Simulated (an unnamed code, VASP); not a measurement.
One calculation of CuI, two programs

```
Cu I
1.0
     0.00000    2.61428    2.61428
     2.61428    0.00000    2.61428
     2.61428    2.61428    0.00000
Cu I
1 1
Direct
  0.00000 0.00000 0.00000
  0.50000 0.50000 0.50000
```

Alike in both runs: task relaxation of cell and atoms; functional LDA; k mesh 13 × 13 × 13; occupations fermi-dirac, width 0.08 eV; no spin polarisation.

|  | VASP | unnamed code |
| --- | --- | --- |
| version | VASP 6.6.1 | unnamed code |
| potentials or method | VASP PAW LDA potentials, release 64 (Cu, I) | PAW with the unnamed code's default frozen-core files, scalar-relativistic |
| plane-wave cutoff (eV) | 600 | 420 |
| valence electrons in the cell | 18 | 36 |

|  | VASP | unnamed code | unnamed code less VASP |
| --- | --- | --- | --- |
| relaxed volume (Å³/atom) | 21.07 | 21.03 | -0.035 |
| relaxed length of the cell vector where the two differ most in proportion (Å) | 3.906 | 3.904 | -0.0021 |

LDA's correlation is that of Perdew and Zunger in VASP and of Perdew and Wang (1992) in the unnamed code. VASP's potentials hold 18 valence electrons a cell and the unnamed code's 36, so a difference there can come from the potentials and not from the codes.

Spin-orbit coupling is off throughout. Noted on VASP's run: the volume moved by over 15 %.

How long it took:

- unnamed code: 24 s of wall time on 1 thread of an Arm Neoverse V2, started by `dft run input.yaml --threads 1 --pin off --max-ram 3584MiB --backend cpu --events-out ev --progress --plain --runs-dir out`.

Each time is that of a single run on a host shared with other jobs, which can slow it. The unnamed code's time covers its whole relaxation, of 7 steps. The unnamed code was a development build.
